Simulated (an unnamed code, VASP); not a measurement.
# AlN: VASP beside the unnamed code

The input INCAR:

```
PREC = Accurate
ENCUT = 520
EDIFF = 1E-6
ISMEAR = 0
SIGMA = 0.05
LREAL = False
LASPH = True
NELM = 60
ALGO = Normal
ISIF = 2
LWAVE = False
LCHARG = False
GGA = CA
NBANDS = 26
```

Contents of KPOINTS:

```
regular mesh
0
Gamma
  8 6 4
```

File POSCAR:

```
AlN
1.0
   -1.6378403119      2.8368226349      0.0000000000
    0.0000000000      0.0000000000      4.1006264518
    4.9135209358      2.8368226349      0.0000000000
Al N
4 4
Direct
    0.6828431459      0.7500000000      0.2023778965
    1.0000000000      0.7500000000      0.6666666667
    0.0000000000      0.2500000000      0.3333333333
    0.5000000000      0.2500000000      0.8333333333
    0.5000000000      0.2500000000      0.1666666667
    1.0000000000      0.2500000000      0.6666666667
    0.0000000000      0.7500000000      0.3333333333
    0.5000000000      0.7500000000      0.8333333333
```

Input for the unnamed code:

```yaml
crystal:
  lattice:
    - [-1.6378403119, 2.8368226349, 0.0]
    - [0.0, 0.0, 4.1006264518]
    - [4.9135209358, 2.8368226349, 0.0]
  atoms:
    - { symbol: Al, position: [0.6828431459, 0.75, 0.2023778965] }
    - { symbol: Al, position: [1.0, 0.75, 0.6666666667] }
    - { symbol: Al, position: [0.0, 0.25, 0.3333333333] }
    - { symbol: Al, position: [0.5, 0.25, 0.8333333333] }
    - { symbol: "N", position: [0.5, 0.25, 0.1666666667] }
    - { symbol: "N", position: [1.0, 0.25, 0.6666666667] }
    - { symbol: "N", position: [0.0, 0.75, 0.3333333333] }
    - { symbol: "N", position: [0.5, 0.75, 0.8333333333] }
basis:
  ecutwfc: 420
kpoints:
  mp_grid: { grid: [8, 6, 4] }
hamiltonian:
  xc: lda
  pseudopotentials: { kind: paw, paw: { folder: soft_1 } }
scf:
  occupations: { method: gaussian, width: 0.05 }
output:
  forces: true
  stress: true
  eigenvalues: true
```

Alike in both runs: task single point; functional LDA; k mesh 8 × 6 × 4; occupations gaussian, width 0.05 eV; no spin polarisation.

```csv
,VASP,unnamed code
version,VASP 6.6.1,unnamed code
potentials or method,"VASP PAW LDA potentials, release 64 (Al, N), cutoff 520 eV","scalar-relativistic, plane waves, PAW"
valence electrons in the cell,32,32
```

```tsv
	VASP	unnamed code	unnamed code less VASP
gap on the k mesh at the Fermi level (eV)	3.28	3.28	+0.001
least direct gap on the mesh (eV)	3.28	3.28	+0.001
rms of the force components (eV/Å)	12.349	12.655	+0.3062
```

LDA's correlation is that of Perdew and Zunger in VASP and of Perdew and Wang (1992) in the unnamed code. Atom by atom the forces differ by 0.308 eV/Å (rms over components).

How long it took:

|  | VASP | unnamed code |
| --- | --- | --- |
| wall time | not given | 12 s |
| run on | 1 core | 2 threads |
| processor | Intel Xeon 6975P-C (Granite Rapids) | Arm Neoverse N1 |
| launch command | `mpirun -np 1 vasp_std > vasp.out` | `dft run input.yaml --threads 2 --pin off --max-ram 4096MiB --backend cpu --events-out ev --progress --plain --runs-dir out` |

Each time is that of a single run on a host shared with other jobs, which can slow it. A time includes anything else that the run computed. The unnamed code was a development build. These times show the scale of the cost.
